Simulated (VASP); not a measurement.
A run of VASP 6.6.1 is set up as follows.

POSCAR

```
Pr
1.0
   -2.0292870316      2.0292870316      2.0292870316
    2.0292870316     -2.0292870316      2.0292870316
    2.0292870316      2.0292870316     -2.0292870316
Pr
1
Direct
    0.0000000000      0.0000000000      0.0000000000
```

Contents of INCAR.step1:

```
  PREC = Accurate
  ENCUT = 520
  EDIFF = 1E-7
  ISMEAR = -1
  SIGMA = 0.03
  LREAL = F
  LASPH = T
  NELM = 150
  ALGO = Normal
  ISIF = 2
  LWAVE = F
  LCHARG = T
  ISPIN = 2
  MAGMOM = 2
  LMAXMIX = 6
  GGA = PE
  NBANDS = 16
```

File KPOINTS.step1:

```
Automatic mesh
0
Gamma
  12 12 12
```

File INCAR.step2:

```
  PREC = Accurate
  ENCUT = 520
  EDIFF = 1E-7
  ISMEAR = -5
  SIGMA = 0.03
  LREAL = F
  LASPH = T
  NELM = 150
  ALGO = Normal
  ISIF = 2
  LWAVE = F
  LCHARG = F
  ISPIN = 2
  MAGMOM = 2
  LORBIT = 10
  LMAXMIX = 6
  GGA = PE
  NEDOS = 2001
  ICHARG = 11
```

The input KPOINTS.step2:

```
Automatic mesh
0
Gamma
  18 18 18
```

Potentials or basis: VASP PAW PBE potentials, release 64 (Pr).

Command:

```console
$ cat potpaw_PBE.64/Pr/POTCAR > POTCAR
$ cp INCAR.step1 INCAR
$ cp KPOINTS.step1 KPOINTS
$ mpirun -np 1 vasp_std > vasp.out
$ cp INCAR.step2 INCAR
$ cp KPOINTS.step2 KPOINTS
$ mpirun -np 1 vasp_std > vasp.out
```

Task: Estimate the net moment.

Result: 2.79 μB per cell.

Task: Estimate the site moments.

Result: Pr +2.24 μB.

Caveat: the magnetic or orbital state may not be the lowest. The state reached can hang on the start; a lower one may exist.

Run time: the VASP run behind this took 7.1 min of wall time on one MPI rank of AMD EPYC 7R43 (Zen 3). The host was shared with other jobs.
